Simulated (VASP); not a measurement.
Runs of VASP 6.6.1 on ErO. The structure is that of space group F-43m (No. 216), or close to it. The cells are those of the table. The cell was built from a structure type or drawn by symmetry, and may not be a known phase.

```csv
task,cell,k mesh,gap on the mesh (eV),pressure (GPa),relaxed volume (Å³/atom)
relaxation of cell and atoms,"relaxed from a = 3.838 Å, angles 60.0°, 2 atoms",6 × 6 × 6,none,-0.1,17.76
single point,"a = 3.675 Å, angles 60.0°, 2 atoms",6 × 6 × 6,none,1.4,-
single point,"a = 3.838 Å, angles 60.0°, 2 atoms",6 × 6 × 6,none,-10.5,-
relaxation of cell and atoms,"relaxed from a = 3.675 Å, angles 60.0°, 2 atoms",18 × 18 × 18,none,0.0,(a)
single point,"a = 3.677 Å, angles 60.0°, 2 atoms",18 × 18 × 18,none,1.4,-
```

Alike in all rows: level PBE; potentials or basis VASP PAW PBE potentials, release 64 (Er_3, O), 4f in core; no spin polarisation; cutoff (eV) 600; smearing gaussian 0.1 eV.

Task: Estimate the missing entries.

Result: (a) 17.79.

Caveats: spin-orbit coupling is left out, which moves the levels of the heavy elements; the 4f electrons are frozen in the core, so they carry no moment and show no levels; an odd number of electrons without spin polarisation forces a metal; a magnetic or distorted state may lie lower; the run has no spin polarisation; the cell stands under tension (at least some runs).

A k mesh can miss the band edges, and the runs leave out spin-orbit coupling on Er.

A gap of «none» marks levels without a gap at the run's occupations.

Wall time of the runs with 2 atoms in the input: PBE single point (3 runs), 6.6 to 62 s each; PBE cell relaxation (2 runs), 16 s to 1.9 min each. They ran on one MPI rank of Intel Xeon 6975P-C (Granite Rapids). Launch command: `mpirun -np 1 vasp_std > vasp.out`. This isn't a like-for-like benchmark. The hosts were shared with other jobs.
